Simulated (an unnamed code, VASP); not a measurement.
# KMgF3 in VASP and in the unnamed code

The input POSCAR:

```
KMgF3
1.0
    3.9802355636      0.0000000000      0.0000000000
    0.0000000000      3.9802355636      0.0000000000
    0.0000000000      0.0000000000      3.9802355636
K Mg F
1 1 3
Direct
    0.5000000000      0.5000000000      0.5000000000
    0.0000000000      0.0000000000      0.0000000000
    0.5000000000      0.0000000000      0.0000000000
    0.0000000000      0.5000000000      0.0000000000
    0.0000000000      0.0000000000      0.5000000000
```

Contents of INCAR.step1:

```
SYSTEM = KMgF3
  ALGO = Normal
  EDIFF = 1E-5
  ENCUT = 520
  GGA = PE
  ISIF = 2
  ISMEAR = 0
  LASPH = .TRUE.
  LREAL = .FALSE.
  LWAVE = .TRUE.
  NBANDS = 24
  NELM = 100
  PREC = Accurate
  SIGMA = 0.01
```

The input INCAR.step2:

```
SYSTEM = KMgF3
  AEXX = 1.0
  AGGAC = 0.0
  ALDAC = 0.0
  ALGO = Normal
  EDIFF = 1E-6
  ENCUT = 520
  GGA = PE
  ISIF = 2
  ISMEAR = 0
  ISTART = 1
  LASPH = .TRUE.
  LCHARG = .TRUE.
  LELF = .TRUE.
  LHFCALC = .TRUE.
  LREAL = .FALSE.
  LVHAR = .TRUE.
  LWAVE = .FALSE.
  NBANDS = 24
  NELM = 100
  PREC = Accurate
  PRECFOCK = Fast
  SIGMA = 0.01
```

File KPOINTS:

```
k-points
0
G
  4 4 4
  0 0 0
```

Input for the unnamed code:

```yaml
crystal:
  lattice:
    - [3.9802355636, 0.0, 0.0]
    - [0.0, 3.9802355636, 0.0]
    - [0.0, 0.0, 3.9802355636]
  atoms:
    - { symbol: K, position: [0.5, 0.5, 0.5] }
    - { symbol: Mg, position: [0.0, 0.0, 0.0] }
    - { symbol: F, position: [0.5, 0.0, 0.0] }
    - { symbol: F, position: [0.0, 0.5, 0.0] }
    - { symbol: F, position: [0.0, 0.0, 0.5] }
kpoints:
  mp_grid: { grid: [4, 4, 4] }
  band_path:
    path: [[0.0, 0.0, 0.0], [0.0, 0.5, 0.0], [0.5, 0.5, 0.0], [0.5, 0.5, 0.5]]
    npoints: 1
hamiltonian:
  xc: hf
scf:
  occupations: { method: fixed }
  n_extra_bands: 5
output:
  forces: true
  stress: true
  eigenvalues: true
  write_density: true
  write_potential: true
  elf: true
  volumetric_format: npy
```

Alike in both runs: task single point; functional HF; k mesh 4 × 4 × 4; no spin polarisation.

|  | VASP | unnamed code |
| --- | --- | --- |
| version | VASP 6.6.1 | unnamed code |
| potentials or method | VASP PAW PBE potentials, release 64 (K_sv, Mg, F) | plane waves, PAW |
| plane-wave cutoff (eV) | 520 | 420 |
| occupations | gaussian, width 0.01 eV | fixed |
| valence electrons in the cell | 32 | 40 |

```tsv
	VASP	unnamed code	unnamed code less VASP
gap on the k mesh at the Fermi level (eV)	19.79	19.86	+0.074
pressure (GPa)	1.6	1.3	-0.29
```

VASP's potentials were made for PBE, not for HF. VASP's potentials hold 32 valence electrons a cell and the unnamed code's 40, so a difference there can come from the potentials and not from the codes. The unnamed code's warnings: stress exchange threshold loose, stress scf threshold loose.

How long it took:

- unnamed code: 58 s of wall time on 4 threads of an AMD EPYC (Zen 3), started by `dft run input.yaml --threads 4 --pin off --max-ram 9216MiB --backend cpu --events-out ev --progress --plain --runs-dir out`.

Each run was timed once on a shared host, so it is rough. A time includes anything else that the run computed. The unnamed code was a development build. These times show the scale of the cost.
